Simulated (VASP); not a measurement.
A run of VASP 6.6.1 is set up as follows.

File INCAR:

```
SYSTEM = CdSe
PREC = Accurate
ENCUT = 500
EDIFF = 1E-6
ISMEAR = 0
SIGMA = 0.02
LREAL = .FALSE.
LASPH = .TRUE.
NELM = 120
ALGO = Normal
ISIF = 2
LWAVE = .FALSE.
LCHARG = .FALSE.
GGA = PS
NBANDS = 26
GGA_COMPAT = .FALSE.
```

Contents of KPOINTS:

```
regular mesh
0
G
  9 9 4
  0 0 0
```

POSCAR

```
CdSe
1.0
    4.1386337231      0.0000000000      0.0000000000
   -2.0693168616      3.5841619412      0.0000000000
    0.0000000000      0.0000000000      7.2400312647
Cd Se
2 2
Direct
    0.3333333333      0.6666666667      0.0079259676
    0.6666666667      0.3333333333      0.5079259676
    0.3333333333      0.6666666667      0.3680740324
    0.6666666667      0.3333333333      0.8680740324
```

Potentials or basis: VASP PAW PBE potentials, release 64 (Cd, Se).

The run is started by

```sh
$ cat potpaw_PBE.64/Cd/POTCAR potpaw_PBE.64/Se/POTCAR > POTCAR
$ mpirun -np 1 vasp_std > vasp.out
```

(1) Estimate the pressure.

(2) What does it give for the band gap on the k mesh?

(3) Estimate the largest force.

## Answers

(1) 2.9 GPa.

(2) 0.42 eV.

(3) 0.006 eV/Å.

Caveat: the cell differs from its parent crystal (strained cell); semilocal functionals underestimate gaps, and a narrow one can read as zero; the PAW data sets were made with another functional, which shifts forces and pressure a little.

Time and hardware: the PBEsol single point behind this (4 atoms in its input) took 74 s on one MPI rank of Intel Xeon 8259CL. The host was shared with other jobs.
